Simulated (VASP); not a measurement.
Here is a VASP 6.6.1 calculation.

INCAR

```
PREC = Accurate
ENCUT = 520
EDIFF = 1E-6
ISMEAR = 0
SIGMA = 0.1
LREAL = False
LASPH = True
NELM = 60
ALGO = Fast
ISIF = 2
LWAVE = False
LCHARG = True
GGA = PS
LELF = True
LVHAR = True
NBANDS = 12
```

The input KPOINTS:

```
Automatic mesh
0
Gamma
  24 24 24
```

Contents of POSCAR:

```
Zn
1.0
    1.3648403834      0.7879909628      2.1915351887
   -1.3648403834      0.7879909628      2.1915351887
    0.0000000000     -1.5759819255      2.1915351887
Zn
1
Direct
    0.0000000000      0.0000000000      0.0000000000
```

Potentials or basis: VASP PAW PBE potentials, release 64 (Zn).

Launch:

```console
$ cat potpaw_PBE.64/Zn/POTCAR > POTCAR
$ mpirun -np 1 vasp_std > vasp.out
```

Question: Predict the pressure.

Answer: 0.5 GPa.

Question: What does it give for the band gap on the k mesh?

Answer: Zero (bands 6 and 7 overlap by 3.58 eV).

Caveat: the PAW data sets were made with another functional, which shifts forces and pressure a little.

Timing: the PBEsol single point behind this took 2.1 min of wall time on one MPI rank of Intel Xeon Platinum 8259CL (Skylake/Cascade Lake). The host was shared, so the time is rough.
